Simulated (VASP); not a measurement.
# CoPtO2 (R-3m) in VASP: single point with PBE

Aim: the single point of CoPtO2 with PBE.

Everything below comes from runs of VASP 6.6.1. Logs are shortened: lines on timing, memory, paths and dates and some standing lists are left out, and cuts for length are marked.

## (1) The cell of the first run

Symmetry: R-3m, No. 166, trigonal system. Conventional cell: a = 2.830 Å, b = 2.830 Å, c = 17.846 Å, α = 90.00°, β = 90.00°, γ = 120.00°. Co (site symmetry -3m) has 6 O at 1.90 Å within 2.5 Å. Within 2.7 Å of Pt (site symmetry -3m) lie 2 O at 2.00 Å. O (site symmetry 3m) has 3 Co at 1.90 Å and 1 Pt at 2.00 Å and 3 O at 2.54 Å within 2.6 Å.

## (2) Single point, PBE (10.32 Å³/atom)

INCAR

```
SYSTEM = CoPtO2
ALGO = Normal
EDIFF = 1E-6
ENCUT = 700
GGA = PE
GGA_COMPAT = .FALSE.
ISIF = 2
ISMEAR = 0
LASPH = .TRUE.
LCHARG = .TRUE.
LELF = .TRUE.
LREAL = .FALSE.
LVHAR = .TRUE.
LWAVE = .FALSE.
NBANDS = 32
NELM = 120
PREC = Accurate
SIGMA = 0.05
```

KPOINTS

```
k-points
0
G
  14 14 14
  0 0 0
```

POSCAR

```
CoPtO2
1.0
    1.4151775541      0.8170531418      5.9485921950
   -1.4151775541      0.8170531418      5.9485921950
    0.0000000000     -1.6341062836      5.9485921950
Co Pt O
1 1 2
Direct
    0.5000000000      0.5000000000      0.5000000000
    0.0000000000      0.0000000000      0.0000000000
    0.8878374481      0.8878374481      0.8878374481
    0.1121625519      0.1121625519      0.1121625519
```

Potentials or basis: VASP PAW PBE potentials, release 64 (Co_sv, Pt_sv_GW, O).

Command:

```sh
$ cat potpaw_PBE.64/Co_sv/POTCAR potpaw_PBE.64/Pt_sv_GW/POTCAR potpaw_PBE.64/O/POTCAR > POTCAR
$ mpirun -np 1 vasp_std > vasp.out
```

OUTCAR:

```text
SYSTEM = CoPtO2
   EDIFF = 1E-6
   ENCUT = 700
   GGA = PE
   ISIF = 2
   ISMEAR = 0
   LASPH = .TRUE.
   LREAL = .FALSE.
   NELM = 120
   PREC = Accurate

 ion  position               nearest neighbor table
   1  0.500  0.500  0.500-   4 1.90   3 1.90   4 1.90   4 1.90   3 1.90   3 1.90
   2  0.000  0.000  0.000-   3 2.00   4 2.00
   3  0.888  0.888  0.888-   1 1.90   1 1.90   1 1.90   2 2.00
   4  0.112  0.112  0.112-   1 1.90   1 1.90   1 1.90   2 2.00

  LATTYP: Found a trigonal (rhomboedric) cell.
 ALAT       =     6.1689587816
 COS(alpha) =     0.8947485417

  Lattice vectors:

 A1 = (   1.4151775541,   0.8170531418,   5.9485921950)
 A2 = (  -1.4151775541,   0.8170531418,   5.9485921950)
 A3 = (   0.0000000000,  -1.6341062836,   5.9485921950)

Analysis of symmetry for initial positions (statically):
=====================================================================
 Subroutine PRICEL returns:
 Original cell was already a primitive cell.

 Routine SETGRP: Setting up the symmetry group for a
 trigonal (rhombohedral) supercell.

 Subroutine GETGRP returns: Found 12 space group operations
 (whereof 12 operations were pure point group operations)
 out of a pool of 12 trial point group operations.

The static configuration has the point symmetry D_3d.

Analysis of symmetry for dynamics (positions and initial velocities):
=====================================================================
 Subroutine PRICEL returns:
 Original cell was already a primitive cell.

 Routine SETGRP: Setting up the symmetry group for a
 trigonal (rhombohedral) supercell.

 Subroutine GETGRP returns: Found 12 space group operations
 (whereof 12 operations were pure point group operations)
 out of a pool of 12 trial point group operations.

The dynamic configuration has the point symmetry D_3d.

 Subroutine INISYM returns: Found 12 space group operations
 (whereof 12 operations are pure point group operations),
 and found     1 'primitive' translations

----------------------------------------------------------------------------------------

                                     Primitive cell

  volume of cell :      41.2693

  direct lattice vectors                    reciprocal lattice vectors
     1.415177554  0.817053142  5.948592195     0.353312557  0.203985100  0.056035667
    -1.415177554  0.817053142  5.948592195    -0.353312557  0.203985100  0.056035667
     0.000000000 -1.634106284  5.948592195     0.000000000 -0.407970200  0.056035667

  length of vectors
     6.168958782  6.168958782  6.168958782     0.411800534  0.411800534  0.411800534

  position of ions in fractional coordinates (direct lattice)
     0.500000000  0.500000000  0.500000000
     0.000000000  0.000000000  0.000000000
     0.887837448  0.887837448  0.887837448
     0.112162552  0.112162552  0.112162552

  ion indices of the primitive-cell ions
   primitive index   ion index
                 1           1
                 2           2
                 3           3
                 4           4

----------------------------------------------------------------------------------------

 KPOINTS: k-points

Automatic generation of k-mesh.
 Grid dimensions read from file:
 generate k-points for:   14   14   14

 Generating k-lattice:

  Cartesian coordinates                     Fractional coordinates (reciprocal lattice)
     0.025236611  0.014570364  0.004002548     0.071428571  0.000000000  0.000000000
    -0.025236611  0.014570364  0.004002548     0.000000000  0.071428571  0.000000000
     0.000000000 -0.029140729  0.004002548     0.000000000  0.000000000  0.071428571

  Length of vectors
     0.029414324  0.029414324  0.029414324

  Shift w.r.t. Gamma in fractional coordinates (k-lattice)
     0.000000000  0.000000000  0.000000000

 Subroutine IBZKPT returns following result:
 ===========================================

 Found    288 irreducible k-points:

 Following reciprocal coordinates:
            Coordinates               Weight
  0.000000  0.000000  0.000000      1.000000
  0.071429 -0.000000 -0.000000      6.000000
  0.142857 -0.000000 -0.000000      6.000000
  0.214286  0.000000  0.000000      6.000000
  0.285714 -0.000000  0.000000      6.000000
  0.357143  0.000000  0.000000      6.000000
[... 16 lines left out ...]
  0.214286  0.142857 -0.000000     12.000000
  0.285714  0.142857  0.000000     12.000000
 [... further k-points ...]
   k-points           NKPTS =    288   k-points in BZ     NKDIM =    288   number of bands    NBANDS=     32
   number of dos      NEDOS =    301   number of ions     NIONS =      4
   total plane-waves  NPLWV = 157464
   dimension x,y,z NGX =    54 NGY =   54 NGZ =   54
   dimension x,y,z NGXF=   108 NGYF=  108 NGZF=  108
   ions per type =               1   1   2
   NGX,Y,Z   is equivalent  to a cutoff of  14.55, 14.55, 14.55 a.u.
   NGXF,Y,Z  is equivalent  to a cutoff of  29.10, 29.10, 29.10 a.u.
 SYSTEM =  CoPtO2
   PREC   = accura    normal or accurate (medium, high low for compatibility)
   ISTART =      0    job   : 0-new  1-cont  2-samecut
   ICHARG =      2    charge: 1-file 2-atom 10-const
   ISPIN  =      1    spin polarized calculation?
   LNONCOLLINEAR =      F non collinear calculations
   LSORBIT =      F    spin-orbit coupling
   LASPH  =      T    aspherical Exc in radial PAW
   ENCUT  =  700.0 eV  51.45 Ry    7.17 a.u.  13.31 13.31 13.31*2*pi/ulx,y,z
   NELM   =    120;   NELMIN=  2; NELMDL= -5     # of ELM steps
   EDIFF  = 0.1E-05   stopping-criterion for ELM
   LREAL  =      F    real-space projection
   EDIFFG = 0.1E-04   stopping-criterion for IOM
   NSW    =      0    number of steps for IOM
   IBRION =     -1    ionic relax: 0-MD 1-quasi-New 2-CG
   NFREE  =      0    steps in history (QN), initial steepest desc. (CG)
   ISIF   =      2    stress and relaxation
   ISYM   =      2    0-nonsym 1-usesym 2-fastsym
   POTIM  = 0.5000    time-step for ionic-motion
   TEBEG  =    0.0;   TEEND  =   0.0 temperature during run
   PSTRESS=    0.0 pullay stress
   NELECT =      47.0000    total number of electrons
   NUPDOWN=      -1.0000    fix difference up-down
   EMIN   =  10.00;   EMAX   =-10.00  energy-range for DOS
   EFERMI =   0.00;   METHOD = LEGACY
   ISMEAR =     0;   SIGMA  =   0.05  broadening in eV -4-tet -1-fermi 0-gaus
   EFERMI_NEDOS =   21; number of points for ismear=-14 and -15
   IALGO  =     38    algorithm
   IMIX   =      4    mixing-type and parameters
     AMIX     =   0.40;   BMIX     =  1.00
     AMIX_MAG =   1.60;   BMIX_MAG =  1.00
  volume/ion in A,a.u.               =      10.32        69.62
  Fermi-wavevector in a.u.,A,eV,Ry     =   1.709616  3.230706 39.766926  2.922787
  Thomas-Fermi vector in A             =   2.788067
   LORBIT       =      0    0 simple, 1 ext, 2 COOP (PROOUT), +10 PAW based schemes
   GGA     = PE    functional components
   LHFCALC =     F    Hartree Fock is set to
   AEXX    =    0.0000 exact exchange contribution
   IVDW    =     0    specifies the selected vdW correction
   LEPSILON=     F    determine dielectric tensor
   LRPA    =     F    only Hartree local field effects (RPA)
 non-spin polarized calculation
 Gauss-broadening in eV      SIGMA  =   0.05
  energy-cutoff  :      700.00
  volume of cell :       41.27
 maximum number of plane-waves:      1758
 NGX is ok and might be reduce to    54

 number of electron      46.9999986 magnetization

 Free energy of the ion-electron system (eV)
  ---------------------------------------------------
  ext. energy  EPLUGINS =         0.00000000
  ---------------------------------------------------
  free energy    TOTEN  =       -26.55953371 eV

  energy without entropy =      -26.55823862  energy(sigma->0) =      -26.55888617

 E-fermi :   9.1110     XC(G=0): -12.9959

 val. band max:        9.1073632200   @ k =  -0.2143  -0.2857   0.1429
 cond. band min:       9.1201752336   @ k =  -0.2143   0.2143   0.2143
 fundamental gap:      0.0128120136
 Fermi energy:         9.1110069043

 k-point     1 :       0.0000    0.0000    0.0000
  band No.  band energies     occupation
      1     -89.9297      2.00000
      2     -86.7380      2.00000
      3     -50.0185      2.00000
      4     -50.0185      2.00000
      5     -49.9920      2.00000
      6     -44.4350      2.00000
[... 24 lines left out ...]
     31      24.5466      0.00000
     32      26.2660      0.00000

 k-point     2 :       0.0714   -0.0000   -0.0000
  band No.  band energies     occupation
      1     -89.9290      2.00000
      2     -86.7376      2.00000
      3     -50.0224      2.00000
      4     -50.0195      2.00000
      5     -49.9914      2.00000
      6     -44.4334      2.00000
[... 24 lines left out ...]
     31      24.6744      0.00000
     32      25.6088      0.00000

 k-point     3 :       0.1429   -0.0000   -0.0000
  band No.  band energies     occupation
      1     -89.9268      2.00000
      2     -86.7367      2.00000
      3     -50.0329      2.00000
      4     -50.0219      2.00000
      5     -49.9898      2.00000
      6     -44.4287      2.00000
[... 24 lines left out ...]
     31      24.3270      0.00000
     32      24.6193      0.00000

 k-point     4 :       0.2143    0.0000    0.0000
  band No.  band energies     occupation
      1     -89.9237      2.00000
      2     -86.7352      2.00000
      3     -50.0480      2.00000
      4     -50.0256      2.00000
      5     -49.9875      2.00000
      6     -44.4220      2.00000
[... 24 lines left out ...]
     31      23.1734      0.00000
     32      23.4156      0.00000

 k-point     5 :       0.2857   -0.0000    0.0000
  band No.  band energies     occupation
      1     -89.9202      2.00000
      2     -86.7336      2.00000
      3     -50.0647      2.00000
      4     -50.0296      2.00000
      5     -49.9849      2.00000
      6     -44.4145      2.00000
[... 584 lines left out ...]
     31      24.6816      0.00000
     32      24.7348      0.00000

 k-point    22 :       0.1429    0.1429   -0.0000
  band No.  band energies     occupation
      1     -89.9268      2.00000
      2     -86.7367      2.00000
      3     -50.0329      2.00000
      4     -50.0220      2.00000
      5     -49.9898      2.00000
      6     -44.4287      2.00000
[... 24 lines left out ...]
     31      24.2747      0.00000
     32      24.6024      0.00000

 k-point    23 :       0.2143    0.1429   -0.0000
  band No.  band energies     occupation
      1     -89.9248      2.00000
      2     -86.7358      2.00000
      3     -50.0418      2.00000
      4     -50.0247      2.00000
      5     -49.9884      2.00000
      6     -44.4245      2.00000
[... 24 lines left out ...]
     31      23.5455      0.00000
     32      24.0733      0.00000

 k-point    24 :       0.2857    0.1429    0.0000
  band No.  band energies     occupation
      1     -89.9220      2.00000
      2     -86.7345      2.00000
      3     -50.0539      2.00000
      4     -50.0295      2.00000
      5     -49.9863      2.00000
      6     -44.4184      2.00000
[... 24 lines left out ...]
     31      22.7870      0.00000
     32      23.3508      0.00000

 [... further k-points ...]
[... 5 lines left out ...]
  --------------------------------------------------------------------------------------
  -------------------------------------------------------------------------------------
  Total        1.0088767      1.0088767      1.0852634      0.0000000     -0.0000000      0.0000000
  in kB       39.1671516     39.1671516     42.1326785      0.0000000     -0.0000000      0.0000000
  external PRESSURE =      40.1556606 kB  Pullay stress =       0.0000000 kB

 VOLUME and BASIS-vectors are now :
 -----------------------------------------------------------------------------
  energy-cutoff  :      700.00
  volume of cell :       41.27
      direct lattice vectors                 reciprocal lattice vectors
     1.415177554  0.817053142  5.948592195     0.353312557  0.203985100  0.056035667
    -1.415177554  0.817053142  5.948592195    -0.353312557  0.203985100  0.056035667
     0.000000000 -1.634106284  5.948592195     0.000000000 -0.407970200  0.056035667

 POSITION                                       TOTAL-FORCE (eV/Angst)
 -----------------------------------------------------------------------------------
      0.00000      0.00000      8.92289         0.000000     -0.000000      0.000000
      0.00000      0.00000      0.00000         0.000000      0.000000      0.000000
      0.00000      0.00000     15.84415         0.000000      0.000000     -0.017753
      0.00000      0.00000      2.00163         0.000000      0.000000      0.017753
 -----------------------------------------------------------------------------------
    total drift:                                0.000000      0.000000      0.000000

  FREE ENERGIE OF THE ION-ELECTRON SYSTEM (eV)
  ---------------------------------------------------
  free  energy   TOTEN  =       -26.5595337090 eV

  energy  without entropy=      -26.5582386216  energy(sigma->0) =      -26.55888617
```

It took 62 min on 1 thread of Intel Xeon Platinum 8259CL at 2.50GHz (Skylake/Cascade Lake), shared host; peak memory 0.86 GiB.

Results:

```
Free energy            : -26.5595 eV
Pressure               : 4.0 GPa
Largest force          : 0.018 eV/Å
Band gap on the k mesh : zero (an odd number of electrons rules out a gap without spin polarisation)
```

Forces in eV/Å, atoms in the order of the input:
```
Co   0.000  0.000  0.000
Pt   0.000  0.000  0.000
O    0.000  0.000 -0.018
O    0.000  0.000  0.018
```

Stress tensor (GPa, compression positive):
```
3.92 0.00 0.00
0.00 3.92 0.00
0.00 0.00 4.21
```

Caveat: the cell stands under pressure; spin-orbit coupling is left out, which moves the levels of the heavy elements; an odd number of electrons without spin polarisation forces a metal; a magnetic or distorted state may lie lower; the run has no spin polarisation; semilocal functionals often make such compounds metallic where correlation or magnetic order opens a gap, which also shifts bond lengths. With open d or f shells a metallic result of PBE can be an artefact of self-interaction; +U or a hybrid may open a gap.
